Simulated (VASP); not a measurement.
# CuO (Cccm) in VASP: single point with PBE

Aim: the single point of CuO with PBE.

All numbers are computed with VASP 6.6.1; they aren't measurements. Logs are shortened: lines on timing, memory, paths and dates and some standing lists are left out, and cuts for length are marked.

## 1. The cell of the first run

The structure is orthorhombic, space group Cccm (No. 66). Conventional cell: a = 4.164 Å, b = 4.176 Å, c = 5.151 Å, α = 90.00°, β = 90.00°, γ = 90.00°. Within 2.6 Å of Cu (site symmetry 2/m) lie 4 O at 1.96 Å. O (site symmetry 222) has 4 Cu at 1.96 Å and 2 O at 2.58 Å within 2.6 Å.

## 2. Single point, PBE

Contents of INCAR:

```
ALGO = Normal
EDIFF = 1E-6
ENCUT = 820
GGA = PE
GGA_COMPAT = F
ISIF = 2
ISMEAR = 0
LASPH = T
LCHARG = F
LREAL = F
LWAVE = F
NBANDS = 60
NELM = 120
PREC = Accurate
SIGMA = 0.1
```

Contents of KPOINTS:

```
k-points
0
Gamma
  8 8 8
```

Contents of POSCAR:

```
CuO
1.0
    4.1642993779      0.0000000000      0.0000000000
    0.0000000000      4.1758848781      0.0000000000
    0.0000000000      0.0000000000      5.1512621043
Cu O
4 4
Direct
    0.2500000000      0.2500000000      0.5000000000
    0.2500000000      0.7500000000      0.0000000000
    0.7500000000      0.7500000000      0.5000000000
    0.7500000000      0.2500000000      0.0000000000
    0.5000000000      0.0000000000      0.7500000000
    0.5000000000      0.0000000000      0.2500000000
    0.0000000000      0.5000000000      0.7500000000
    0.0000000000      0.5000000000      0.2500000000
```

Potentials or basis: VASP PAW PBE potentials, release 64 (Cu_sv_GW, O).

Run with:

```sh
cat potpaw_PBE.64/Cu_sv_GW/POTCAR potpaw_PBE.64/O/POTCAR > POTCAR
mpirun -np 1 vasp_std > vasp.out
```

OUTCAR:

```text
EDIFF = 1E-6
   ENCUT = 820
   GGA = PE
   ISIF = 2
   ISMEAR = 0
   LASPH = T
   LREAL = F
   NELM = 120
   PREC = Accurate

 ion  position               nearest neighbor table
   1  0.250  0.250  0.500-   5 1.96   6 1.96   7 1.96   8 1.96
   2  0.250  0.750  0.000-   5 1.96   6 1.96   7 1.96   8 1.96
   3  0.750  0.750  0.500-   5 1.96   6 1.96   7 1.96   8 1.96
   4  0.750  0.250  0.000-   5 1.96   6 1.96   7 1.96   8 1.96
   5  0.500  0.000  0.750-   1 1.96   2 1.96   3 1.96   4 1.96
   6  0.500  0.000  0.250-   1 1.96   2 1.96   3 1.96   4 1.96
   7  0.000  0.500  0.750-   1 1.96   2 1.96   3 1.96   4 1.96
   8  0.000  0.500  0.250-   1 1.96   2 1.96   3 1.96   4 1.96

  LATTYP: Found a simple orthorhombic cell.
 ALAT       =     4.1642993779
 B/A-ratio  =     1.0027821007
 C/A-ratio  =     1.2370057090

  Lattice vectors:

 A1 = (   4.1642993779,   0.0000000000,   0.0000000000)
 A2 = (   0.0000000000,   4.1758848781,   0.0000000000)
 A3 = (   0.0000000000,   0.0000000000,   5.1512621043)

Analysis of symmetry for initial positions (statically):
=====================================================================
 Subroutine PRICEL returns following result:

  LATTYP: Found a base centered orthorhombic cell.
 ALAT       =     4.1642993779
 B/A-ratio  =     1.0027821007
 C/A-ratio  =     1.2370057090

  Lattice vectors:

 A1 = (   2.0821496889,  -2.0879424390,   0.0000000000)
 A2 = (   2.0821496889,   2.0879424390,   0.0000000000)
 A3 = (   0.0000000000,   0.0000000000,   5.1512621043)

   2 primitive cells build up your supercell.

 Routine SETGRP: Setting up the symmetry group for a
 simple orthorhombic supercell.

 Subroutine GETGRP returns: Found  8 space group operations
 (whereof  4 operations were pure point group operations)
 out of a pool of  8 trial point group operations.

The static configuration has the point symmetry C_2h.
 The point group associated with its full space group is D_2h.

Analysis of symmetry for dynamics (positions and initial velocities):
=====================================================================
 Subroutine PRICEL returns following result:

  LATTYP: Found a base centered orthorhombic cell.
 ALAT       =     4.1642993779
 B/A-ratio  =     1.0027821007
 C/A-ratio  =     1.2370057090

  Lattice vectors:

 A1 = (   2.0821496889,  -2.0879424390,   0.0000000000)
 A2 = (   2.0821496889,   2.0879424390,   0.0000000000)
 A3 = (   0.0000000000,   0.0000000000,   5.1512621043)

   2 primitive cells build up your supercell.

 Routine SETGRP: Setting up the symmetry group for a
 simple orthorhombic supercell.

 Subroutine GETGRP returns: Found  8 space group operations
 (whereof  4 operations were pure point group operations)
 out of a pool of  8 trial point group operations.

The dynamic configuration has the point symmetry C_2h.
 The point group associated with its full space group is D_2h.

 Subroutine INISYM returns: Found  8 space group operations
 (whereof  4 operations are pure point group operations),
 and found     2 'primitive' translations

----------------------------------------------------------------------------------------

                                     Primitive cell

  volume of cell :      44.7893

  direct lattice vectors                    reciprocal lattice vectors
     2.082149689 -2.087942439  0.000000000     0.240136433 -0.239470203  0.000000000
     2.082149689  2.087942439  0.000000000     0.240136433  0.239470203  0.000000000
     0.000000000  0.000000000  5.151262104     0.000000000  0.000000000  0.194127183

  length of vectors
     2.948703267  2.948703267  5.151262104     0.339133432  0.339133432  0.194127183

  position of ions in fractional coordinates (direct lattice)
     0.000000000  0.500000000  0.500000000
     0.500000000  1.000000000  0.000000000
     0.500000000  0.500000000  0.750000000
     0.500000000  0.500000000  0.250000000

  ion indices of the primitive-cell ions
   primitive index   ion index
                 1           1
                 2           2
                 3           5
                 4           6

----------------------------------------------------------------------------------------

 KPOINTS: k-points

Automatic generation of k-mesh.
 Grid dimensions read from file:
 generate k-points for:    8    8    8

 Generating k-lattice:

  Cartesian coordinates                     Fractional coordinates (reciprocal lattice)
     0.030017054  0.000000000  0.000000000     0.125000000  0.000000000  0.000000000
     0.000000000  0.029933775  0.000000000     0.000000000  0.125000000  0.000000000
     0.000000000  0.000000000  0.024265898     0.000000000  0.000000000  0.125000000

  Length of vectors
     0.030017054  0.029933775  0.024265898

  Shift w.r.t. Gamma in fractional coordinates (k-lattice)
     0.000000000  0.000000000  0.000000000

 Subroutine IBZKPT returns following result:
 ===========================================

 Found    125 irreducible k-points:

 Following reciprocal coordinates:
            Coordinates               Weight
  0.000000  0.000000  0.000000      1.000000
  0.125000  0.000000  0.000000      2.000000
  0.250000  0.000000  0.000000      2.000000
  0.375000  0.000000  0.000000      2.000000
  0.500000  0.000000  0.000000      1.000000
  0.000000  0.125000  0.000000      2.000000
[... 16 lines left out ...]
  0.250000  0.500000  0.000000      2.000000
  0.375000  0.500000  0.000000      2.000000
 [... further k-points ...]
   k-points           NKPTS =    125   k-points in BZ     NKDIM =    125   number of bands    NBANDS=     60
   number of dos      NEDOS =    301   number of ions     NIONS =      8
   total plane-waves  NPLWV =  76800
   dimension x,y,z NGX =    40 NGY =   40 NGZ =   48
   dimension x,y,z NGXF=    80 NGYF=   80 NGZF=   96
   ions per type =               4   4
   NGX,Y,Z   is equivalent  to a cutoff of  15.97, 15.92, 15.49 a.u.
   NGXF,Y,Z  is equivalent  to a cutoff of  31.94, 31.85, 30.98 a.u.
 SYSTEM =  unknown system
   PREC   = accura    normal or accurate (medium, high low for compatibility)
   ISTART =      0    job   : 0-new  1-cont  2-samecut
   ICHARG =      2    charge: 1-file 2-atom 10-const
   ISPIN  =      1    spin polarized calculation?
   LNONCOLLINEAR =      F non collinear calculations
   LSORBIT =      F    spin-orbit coupling
   LASPH  =      T    aspherical Exc in radial PAW
   ENCUT  =  820.0 eV  60.27 Ry    7.76 a.u.   9.72  9.75 12.03*2*pi/ulx,y,z
   NELM   =    120;   NELMIN=  2; NELMDL= -5     # of ELM steps
   EDIFF  = 0.1E-05   stopping-criterion for ELM
   LREAL  =      F    real-space projection
   EDIFFG = 0.1E-04   stopping-criterion for IOM
   NSW    =      0    number of steps for IOM
   IBRION =     -1    ionic relax: 0-MD 1-quasi-New 2-CG
   NFREE  =      0    steps in history (QN), initial steepest desc. (CG)
   ISIF   =      2    stress and relaxation
   ISYM   =      2    0-nonsym 1-usesym 2-fastsym
   POTIM  = 0.5000    time-step for ionic-motion
   TEBEG  =    0.0;   TEEND  =   0.0 temperature during run
   PSTRESS=    0.0 pullay stress
   NELECT =     100.0000    total number of electrons
   NUPDOWN=      -1.0000    fix difference up-down
   EMIN   =  10.00;   EMAX   =-10.00  energy-range for DOS
   EFERMI =   0.00;   METHOD = LEGACY
   ISMEAR =     0;   SIGMA  =   0.10  broadening in eV -4-tet -1-fermi 0-gaus
   EFERMI_NEDOS =   21; number of points for ismear=-14 and -15
   IALGO  =     38    algorithm
   IMIX   =      4    mixing-type and parameters
     AMIX     =   0.40;   BMIX     =  1.00
     AMIX_MAG =   1.60;   BMIX_MAG =  1.00
  volume/ion in A,a.u.               =      11.20        75.56
  Fermi-wavevector in a.u.,A,eV,Ry     =   1.698270  3.209265 39.240859  2.884122
  Thomas-Fermi vector in A             =   2.778800
   LORBIT       =      0    0 simple, 1 ext, 2 COOP (PROOUT), +10 PAW based schemes
   GGA     = PE    functional components
   LHFCALC =     F    Hartree Fock is set to
   AEXX    =    0.0000 exact exchange contribution
   IVDW    =     0    specifies the selected vdW correction
   LEPSILON=     F    determine dielectric tensor
   LRPA    =     F    only Hartree local field effects (RPA)
 non-spin polarized calculation
 Gauss-broadening in eV      SIGMA  =   0.10
  energy-cutoff  :      820.00
  volume of cell :       89.58
 maximum number of plane-waves:      4810
 NGX is ok and might be reduce to    40

 number of electron     100.0000000 magnetization

 number of electron      99.9999983 magnetization

 Free energy of the ion-electron system (eV)
  ---------------------------------------------------
  ext. energy  EPLUGINS =         0.00000000
  ---------------------------------------------------
  free energy    TOTEN  =       -39.82220883 eV

  energy without entropy =      -39.79856931  energy(sigma->0) =      -39.81038907

 E-fermi :   4.8139     XC(G=0): -11.5954

 val. band max:        4.8085203558   @ k =   0.2500   0.2500   0.1250
 cond. band min:       4.8160055317   @ k =   0.2500   0.0000   0.2500
 fundamental gap:      0.0074851759
 Fermi energy:         4.8139013883

 k-point     1 :       0.0000    0.0000    0.0000
  band No.  band energies     occupation
      1    -107.9072      2.00000
      2    -107.9068      2.00000
      3    -107.9059      2.00000
      4    -107.9059      2.00000
      5     -65.4078      2.00000
      6     -65.4054      2.00000
[... 52 lines left out ...]
     59      14.5340      0.00000
     60      15.6633      0.00000

 k-point     2 :       0.1250    0.0000    0.0000
  band No.  band energies     occupation
      1    -107.9072      2.00000
      2    -107.9067      2.00000
      3    -107.9060      2.00000
      4    -107.9060      2.00000
      5     -65.4075      2.00000
      6     -65.4051      2.00000
[... 1375 lines left out ...]
     59      14.5517      0.00000
     60      14.5586      0.00000

 k-point    24 :       0.3750    0.5000    0.0000
  band No.  band energies     occupation
      1    -107.9065      2.00000
      2    -107.9065      2.00000
      3    -107.9064      2.00000
      4    -107.9064      2.00000
      5     -65.4070      2.00000
      6     -65.4070      2.00000
[... 52 lines left out ...]
     59      15.1613      0.00000
     60      15.4049      0.00000

 [... further k-points ...]

------------------------ aborting loop because EDIFF is reached ----------------------------------------

  FORCE on cell =-STRESS in cart. coord.  units (eV):
  Direction    XX          YY          ZZ          XY          YZ          ZX
  --------------------------------------------------------------------------------------
  -------------------------------------------------------------------------------------
  Total       -0.3980151     -0.4224197     -0.3639719      0.0000000      0.0000000      0.0000000
  in kB       -7.1187876     -7.5552809     -6.5098998      0.0000000      0.0000000      0.0000000
  external PRESSURE =      -7.0613228 kB  Pullay stress =       0.0000000 kB

 VOLUME and BASIS-vectors are now :
 -----------------------------------------------------------------------------
  energy-cutoff  :      820.00
  volume of cell :       89.58
      direct lattice vectors                 reciprocal lattice vectors
     4.164299378  0.000000000  0.000000000     0.240136433  0.000000000  0.000000000
     0.000000000  4.175884878  0.000000000     0.000000000  0.239470203  0.000000000
     0.000000000  0.000000000  5.151262104     0.000000000  0.000000000  0.194127183

 POSITION                                       TOTAL-FORCE (eV/Angst)
 -----------------------------------------------------------------------------------
      1.04107      1.04397      2.57563         0.000000     -0.000000     -0.000000
      1.04107      3.13191      0.00000        -0.000000     -0.000000     -0.000000
      3.12322      3.13191      2.57563        -0.000000     -0.000000      0.000000
      3.12322      1.04397      0.00000        -0.000000     -0.000000      0.000000
      2.08215      0.00000      3.86345        -0.000000      0.000000     -0.000000
      2.08215      0.00000      1.28782         0.000000      0.000000     -0.000000
      0.00000      2.08794      3.86345         0.000000      0.000000     -0.000000
      0.00000      2.08794      1.28782        -0.000000      0.000000     -0.000000
 -----------------------------------------------------------------------------------
    total drift:                               -0.000000      0.000000     -0.000000

  FREE ENERGIE OF THE ION-ELECTRON SYSTEM (eV)
  ---------------------------------------------------
  free  energy   TOTEN  =       -39.8222088289 eV

  energy  without entropy=      -39.7985693050  energy(sigma->0) =      -39.81038907
```

It took 16 min on 1 thread of Intel Xeon 6975P-C (Granite Rapids), shared host; peak memory 1 GiB.

What came out:

| Property | Result |
| --- | --- |
| Free energy | -39.8222 eV |
| Pressure | -0.7 GPa |
| Band gap on the k mesh | zero (bands 50 and 51 overlap by 1.12 eV) |

Stress tensor (GPa, compression positive):
```
-0.71  0.00  0.00
 0.00 -0.76  0.00
 0.00  0.00 -0.65
```

Caveat: semilocal functionals often make such compounds metallic where correlation or magnetic order opens a gap, which also shifts bond lengths.
